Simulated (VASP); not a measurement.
A run of VASP 6.6.1 is set up as follows.

The input INCAR:

```
SYSTEM = MgO
ALGO = Normal ; DIPOL = 0.5 0.5 0.500
EDIFF = 1E-6 ; ENCUT = 520
GGA = PE ; GGA_COMPAT = .False.
IDIPOL = 3 ; ISIF = 2
ISMEAR = 0 ; IVDW = 12
LASPH = .True. ; LCHARG = .False.
LDIPOL = .True. ; LREAL = .False.
LWAVE = .False. ; NBANDS = 11
NELM = 120 ; NELMDL = -8
PREC = Accurate ; SIGMA = 0.02
```

File KPOINTS:

```
k-points
0
Gamma
  9 9 1
  0 0 0
```

File POSCAR:

```
MgO
1.0
    3.2570000000      0.0000000000      0.0000000000
   -1.6285000000      2.8206447401      0.0000000000
    0.0000000000      0.0000000000     28.0000000000
Mg O
1 1
Direct
    0.3333333333      0.6666666667      0.5051071429
    0.6666666667      0.3333333333      0.4948928571
```

Potentials or basis: VASP PAW PBE potentials, release 64 (Mg, O).

The run is started by

```bash
$ cat potpaw_PBE.64/Mg/POTCAR potpaw_PBE.64/O/POTCAR > POTCAR
$ mpirun -np 1 vasp_std > vasp.out
```

(1) What does it give for the largest force?

(2) Estimate the dispersion energy per atom.

(3) What does it give for the band gap on the k mesh?

Answers

(1) 1.348 eV/Å.

(2) -0.082 eV.

(3) 2.70 eV (least direct gap 2.89 eV).

The PBE+D3(BJ) single point behind this (2 atoms in its input) took 68 s of wall time on one MPI rank of Intel Xeon (Emerald Rapids). The host was shared with other jobs, which can slow a run.
